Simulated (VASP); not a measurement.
InAs: single point with r2SCAN

Crystal: InAs.

```
CELL_PARAMETERS angstrom
0.00000 3.05459 3.05459
3.05459 0.00000 3.05459
3.05459 3.05459 0.00000
ATOMIC_POSITIONS crystal
In 0.00000 0.00000 0.00000
As 0.25000 0.25000 0.25000
```

```yaml
Program: VASP 6.6.1
Task: single point
Functional: r2SCAN
Potentials_or_basis: VASP PAW PBE potentials, release 64 (In_d, As)
Cutoff: 550 eV
k_mesh: 4 × 4 × 4
Occupations: fermi-dirac, width 0.02 eV
Spin: no spin polarisation
```

- Pressure: 0.2 GPa
- Band gap on the k mesh: 0.07 eV

Levels at points of the mesh, in eV from the valence-band top:
```tsv
k point	band 5	band 6	band 7	band 8	band 9	band 10	band 11	band 12	band 13	band 14
(0.00, 0.00, 0.00)	-14.71	-12.10	0.00	0.00	0.00	0.07	4.23	4.23	4.23	7.91
(0.50, 0.00, 0.00)	-14.70	-10.65	-5.74	-0.98	-0.98	1.23	5.00	5.00	7.21	9.48
(0.50, 0.50, 0.00)	-14.69	-10.11	-5.82	-2.30	-2.30	1.84	2.32	9.62	9.71	9.71
```

It took 58 s on 1 thread of Intel(R) Xeon(R) Processor (Emerald Rapids), with other jobs on the host, peak memory 0.22 GiB.

Caveat: the k points lie up to 0.45 Å⁻¹ apart; semilocal functionals underestimate gaps, and a narrow one can read as zero; the PAW data sets were made with another functional, which shifts forces and pressure a little; spin-orbit coupling is left out, which moves the levels of the heavy elements.
